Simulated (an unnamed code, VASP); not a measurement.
One calculation of CdS, two programs

INCAR

```
SYSTEM = CdS
  ALGO = Normal
  EDIFF = 1E-8
  ENCUT = 400
  GGA_COMPAT = .False.
  ISIF = 2
  ISMEAR = -1
  LASPH = .True.
  LCHARG = .False.
  LEFG = .True.
  LREAL = .False.
  LWAVE = .False.
  NBANDS = 26
  NELM = 120
  PREC = Accurate
  SIGMA = 0.02
```

File KPOINTS:

```
k-points
0
Gamma
  8 8 4
  0 0 0
```

The input POSCAR:

```
CdS
1.0
    4.1347992034     -0.0413479920     -0.0413479920
   -2.1032080132      3.6015151457     -0.0151344155
   -0.0674900000     -0.0674900000      6.7490000000
Cd S
2 2
Direct
    0.3333333333      0.6666666667      0.0000000000
    0.6666666667      0.3333333333      0.5000000000
    0.3333333333      0.6666666667      0.3850000000
    0.6666666667      0.3333333333      0.8850000000
```

Input for the unnamed code:

```yaml
crystal:
  lattice:
    - [4.1347992034, -0.041347992, -0.041347992]
    - [-2.1032080132, 3.6015151457, -0.0151344155]
    - [-0.06749, -0.06749, 6.749]
  atoms:
    - { symbol: Cd, position: [0.3333333333, 0.6666666667, 0.0] }
    - { symbol: Cd, position: [0.6666666667, 0.3333333333, 0.5] }
    - { symbol: S, position: [0.3333333333, 0.6666666667, 0.385] }
    - { symbol: S, position: [0.6666666667, 0.3333333333, 0.885] }
kpoints:
  mp_grid: { grid: [8, 8, 4] }
scf:
  occupations: { method: fermi_dirac, width: 0.02 }
hamiltonian:
  xc: lda
  pseudopotentials: { kind: paw }
output:
  forces: true
  stress: true
  eigenvalues: true
  efg: { contact_densities: true }
```

Change from the starting cell: equal xy, yz and zx shear strains of -2 %, PAW files.

Alike in both runs: task electric field gradients; functional LDA; k mesh 8 × 8 × 4; occupations fermi-dirac, width 0.02 eV; no spin polarisation.

```csv
,VASP,unnamed code
version,VASP 6.6.1,unnamed code
potentials or method,"VASP PAW LDA potentials, release 64 (Cd, S)","PAW with the unnamed code's default frozen-core files, scalar-relativistic"
plane-wave cutoff (eV),400,420
valence electrons in the cell,36,52
```

```csv
,VASP,unnamed code,unnamed code less VASP
gap on the k mesh at the Fermi level (eV),0.92,0.89,-0.025
pressure (GPa),-2.6,-2.7,-0.05
"traceless stress, the component that is largest in VASP (GPa)",-1.29,-1.22,+0.077
rms of the force components (eV/Å),0.176,0.168,-0.0082
size of Vzz on the site where it differs most (V/Å²),37.0,31.8,-5.20
```

LDA's correlation is that of Perdew and Zunger in VASP and of Perdew and Wang (1992) in the unnamed code. Atom by atom the forces differ by 0.008 eV/Å (rms over components). VASP's potentials hold 36 valence electrons a cell and the unnamed code's 52, so a difference there can come from the potentials and not from the codes.

How long it took:

|  | unnamed code | VASP |
| --- | --- | --- |
| wall time | 16 s | not given |
| run on | 1 thread | 1 core |
| processor | Intel Xeon 6975P-C (Granite Rapids) | virtual AMD Turin |
| launch command | `dft run input.yaml --threads 1 --pin off --max-ram 4096MiB --backend cpu --events-out ev --progress --plain --runs-dir out` | `mpirun -np 1 vasp_std > vasp.out` |

Each time is that of a single run on a shared host, so it is rough. A time includes anything else that the run computed. The unnamed code was a development build. These times show the scale of the cost.
